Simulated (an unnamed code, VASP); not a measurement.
# One calculation of In4TeS, two programs

```xyz
6
Lattice="3.5938 0.0000 0.0000 0.0000 3.5938 0.0000 0.0000 0.0000 12.8962" Properties=species:S:1:pos:R:3 pbc="T T T"
In    1.7969    1.7969    2.2979
In    0.0000    0.0000    8.0968
In    0.0000    0.0000    4.7994
In    1.7969    1.7969   10.5984
Te    0.0000    0.0000    0.0000
S     1.7969    1.7969    6.4481
```

Change from the starting cell: species swapped into the Ti4CuAg type (P4/mmm, No. 123).

Alike in both runs: functional PBE; k mesh 6 × 6 × 2; occupations gaussian, width 0.1 eV; no spin polarisation.

The unnamed code relaxed the structure, and its values are those at the end. VASP's run is a single point on that final structure, the one shown.

|  | VASP | unnamed code |
| --- | --- | --- |
| version | VASP 6.6.1 | unnamed code |
| potentials or method | VASP PAW PBE potentials, release 64 (In_d, Te, S) | scalar-relativistic, plane waves, PAW |
| plane-wave cutoff (eV) | 520 | 420 |
| valence electrons in the cell | 64 | 74 |

|  | VASP | unnamed code | unnamed code less VASP |
| --- | --- | --- | --- |
| gap on the k mesh at the Fermi level (eV) | none | none | - |
| pressure (GPa) | 0.0 | 0.0 | +0.03 |
| rms of the force components (eV/Å) | 0.014 | 0.015 | +0.0011 |

A gap of «none» marks a metal or a gap that the smearing closes. VASP's potentials hold 64 valence electrons a cell and the unnamed code's 74, so a difference there can come from the potentials and not from the codes.

Neither program's run includes spin-orbit coupling.

Run times:

- unnamed code: 51 s of wall time on 1 thread of an Arm Neoverse V2, started by `dft run input.yaml --threads 1 --pin off --max-ram 2560MiB --backend cpu --events-out ev --progress --plain --runs-dir out`.

Each time is that of a single run on a host shared with other jobs, which can slow it. The unnamed code's time covers its whole relaxation, of 5 steps. The unnamed code was a development build. These times show the scale of the cost.
